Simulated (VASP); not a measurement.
Input of a VASP 6.6.1 run:

Contents of INCAR:

```
PREC = Accurate
ENCUT = 520
EDIFF = 1E-6
ISMEAR = -1
SIGMA = 0.1896
LREAL = Auto
LASPH = T
NELM = 100
ALGO = Normal
ISIF = 2
LWAVE = F
LCHARG = F
NBANDS = 84
```

Contents of KPOINTS:

```
Automatic mesh
0
Gamma
  2 2 1
  0.5 0.5 0
```

File POSCAR:

```
SnF3
1.0
    4.2686129557      0.0000000000     -4.2686129557
   -4.2686129557      0.0000000000     -4.2686129557
    0.0000000000      8.5372259114      0.0000000000
Sn F
4 12
Direct
    0.5059740769      0.4847842898      0.4885379681
   -0.0260255500     -0.0156151426      0.0075483536
    0.4889580109      0.4880656835     -0.0169228273
    0.0170105607      0.0228768691      0.5092832315
    0.2292559691      0.7272657494      0.0063344933
    0.7902071551      0.2555545587      0.5829329166
    0.5905601014      0.5132663755      0.7320367371
   -0.0615934269      0.1050293162      0.2837128858
    0.7156196947      0.2468346301      0.0589297982
    0.1833600301      0.7632568316      0.4208010936
    0.3899551253      0.4344091440      0.2040733159
    0.0797257806      0.0695733024      0.7555822075
    0.7099553254      0.7145376101     -0.0375220245
    0.3166670331      0.1645162040      0.5021745992
    0.2629431414      0.2433346642     -0.0546104794
    0.8441051080      0.7520016533      0.5631425301
```

Potentials or basis: VASP PAW LDA potentials, release 64 (Sn_d, F).

The run is started by

```sh
$ cat potpaw_LDA.64/Sn_d/POTCAR potpaw_LDA.64/F/POTCAR > POTCAR
$ mpirun -np 1 vasp_std > vasp.out
```

Task: Estimate the band gap on the k mesh.

Result: 2.44 eV, direct.

Task: Predict the largest force.

Result: 2.483 eV/Å.

Forces on the atoms (eV/Å):
```
Sn   0.252 -0.125 -0.411
Sn  -0.141 -0.263 -1.001
Sn   0.137  0.252  2.467
Sn   0.084  0.714  0.799
F    1.457 -0.546 -0.221
F    0.843 -1.220  0.194
F   -0.872  1.595  1.291
F    0.552  1.187  0.044
F   -1.190 -1.099 -0.269
F    0.258  0.178 -0.716
F    0.069 -0.024 -0.761
F    0.220 -1.566  1.303
F   -0.138  0.609 -0.877
F   -0.410  0.006 -0.353
F   -0.066  0.395 -1.391
F   -1.056 -0.093 -0.096
```

Caveat: the k points lie up to 0.74 Å⁻¹ apart; spin-orbit coupling is left out, which moves the levels of the heavy elements; forces of over 1 eV/Å act on the atoms, so gaps and moduli don't describe the material at rest. A k mesh can miss the band edges.

Time and hardware: the LDA single point behind this (16 atoms in its input) took 52 s of wall time on one MPI rank of Intel Xeon 6975P-C (Granite Rapids). The host was shared, so the time is rough.
